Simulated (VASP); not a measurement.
Here is a VASP 6.6.1 calculation.

Contents of INCAR:

```
SYSTEM = WS2
PREC = Accurate
ENCUT = 400
EDIFF = 1E-6
ISMEAR = 0
SIGMA = 0.1
LREAL = .FALSE.
LASPH = .TRUE.
NELM = 120
ALGO = Normal
ISIF = 2
LWAVE = .FALSE.
LCHARG = .TRUE.
LDIPOL = .TRUE.
IDIPOL = 3
DIPOL = 0.5 0.5 0.500
GGA = PE
IVDW = 12
LELF = .TRUE.
LVHAR = .TRUE.
LVACPOTAV = .TRUE.
NBANDS = 20
GGA_COMPAT = .FALSE.
NELMDL = -8
```

Contents of KPOINTS:

```
regular mesh
0
G
  15 15 1
  0 0 0
```

POSCAR

```
WS2
1.0
    3.4220000000      0.0000000000      0.0000000000
   -1.7110000000      2.9635389317      0.0000000000
    0.0000000000      0.0000000000     32.0000000000
W S
1 2
Direct
    0.0000000000      0.0000000000      0.5000000000
    0.3333333333      0.6666666667      0.5532343750
    0.6666666667      0.3333333333      0.4467656250
```

Potentials or basis: VASP PAW PBE potentials, release 64 (W_sv, S).

Run with:

```bash
$ cat potpaw_PBE.64/W_sv/POTCAR potpaw_PBE.64/S/POTCAR > POTCAR
$ mpirun -np 1 vasp_std > vasp.out
```

Q: What does it give for the work function of the upper face?

A: 5.16 eV.

Q: What does it give for the work function of the lower face?

A: 5.16 eV.

Q: Estimate the dispersion energy per atom.

A: -0.255 eV.

Q: What does it give for the largest force?

A: 2.776 eV/Å.

Forces in eV/Å, atoms in the order of the input:
```
W    0.000  0.000  0.000
S    0.000  0.000 -2.776
S    0.000  0.000  2.776
```

The PBE+D3(BJ) single point behind this (3 atoms in its input) needed 2.6 min (wall time) on one MPI rank of Intel Xeon 8481C. The host was shared with other jobs.
